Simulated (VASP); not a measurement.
A run of VASP 6.6.1:

Contents of INCAR:

```
PREC = Accurate
ENCUT = 500
EDIFF = 1E-6
ISMEAR = 0
SIGMA = 0.1
LREAL = F
LASPH = T
NELM = 120
ALGO = Normal
ISIF = 2
LWAVE = F
LCHARG = F
GGA = PE
NBANDS = 43
GGA_COMPAT = F
```

Contents of KPOINTS:

```
Automatic mesh
0
Gamma
  4 4 4
```

The input POSCAR:

```
Ta2Ti
1.0
    0.0000000000      3.8552329386      3.8552329386
    3.8552329386      0.0000000000      3.8552329386
    3.8552329386      3.8552329386      0.0000000000
Ti Ta
2 4
Direct
    0.5000000000      0.5000000000      0.5000000000
    0.7500000000      0.7500000000      0.7500000000
    0.1250000000      0.1250000000      0.1250000000
    0.6250000000      0.1250000000      0.1250000000
    0.1250000000      0.6250000000      0.1250000000
    0.1250000000      0.1250000000      0.6250000000
```

Potentials or basis: VASP PAW PBE potentials, release 64 (Ti_sv, Ta_pv).

Command:

```sh
$ cat potpaw_PBE.64/Ti_sv/POTCAR potpaw_PBE.64/Ta_pv/POTCAR > POTCAR
$ mpirun -np 1 vasp_std > vasp.out
```

Hardware: 1 thread of Intel Xeon 8481C, on a shared host.

Task: How long does it take, and how much memory?

Result: Wall time 51 s on 1 thread of Intel Xeon 8481C, with other jobs on the host, peak memory 0.24 GiB. Counts: scf iterations 17, k points 8.
